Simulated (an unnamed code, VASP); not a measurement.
**Li3TaO4 in VASP and in the unnamed code**

```xyz
8
Lattice="-2.0441 2.0441 4.2608 2.0441 -2.0441 4.2608 2.0441 2.0441 -4.2608" Properties=species:S:1:pos:R:3 pbc="T T T"
Li    0.0000    0.0000    4.2608
Li    2.0441    0.0000    2.1304
Li    0.0000    2.0441    2.1304
Ta    0.0000    0.0000    0.0000
O     2.0441    0.0000    0.0000
O     0.0000    0.0000    6.6044
O     0.0000    2.0441    0.0000
O     0.0000    0.0000    1.9172
```

Alike in both runs: functional r2SCAN; k mesh 10 × 10 × 10; occupations gaussian, width 0.02 eV; no spin polarisation.

The unnamed code relaxed the structure, and its values are those at the end. VASP's run is a single point on that final structure, the one shown.

|  | VASP | unnamed code |
| --- | --- | --- |
| version | VASP 6.6.1 | unnamed code |
| potentials or method | VASP PAW PBE potentials, release 64 (Li_sv, Ta_pv, O) | scalar-relativistic, plane waves, PAW |
| plane-wave cutoff (eV) | 520 | 500 |
| valence electrons in the cell | 44 | 46 |

The unnamed code gave:

| Quantity | Value |
| --- | --- |
| gap on the k mesh at the Fermi level (eV) | 2.09 |
| least direct gap on the mesh (eV) | 2.17 |
| rms of the force components (eV/Å) | 0.000 |

Question: Which values does VASP return?

Answer: gap on the k mesh at the Fermi level (eV): 2.06; least direct gap on the mesh (eV): 2.14; rms of the force components (eV/Å): 0.053.

VASP's potentials were made for PBE, not for r2SCAN. The functional is the same, so the differences come from potentials, cutoffs and numerics. VASP's potentials hold 44 valence electrons a cell and the unnamed code's 46, so a difference there can come from the potentials and not from the codes.

Neither program's run includes spin-orbit coupling. Noted on VASP's run: the cutoff is under 1.25 times that of the potentials, so the pressure is a little rough.

Time and hardware:

- unnamed code: 81 s of wall time on 2 threads of an Arm Neoverse V2, started by `dft run input.yaml --threads 2 --pin off --max-ram 5120MiB --backend cpu --events-out ev --progress --plain --runs-dir out`.

Each time is that of a single run on a shared host, so it is rough. The unnamed code's time covers its whole relaxation, of 6 steps. The unnamed code was a development build.
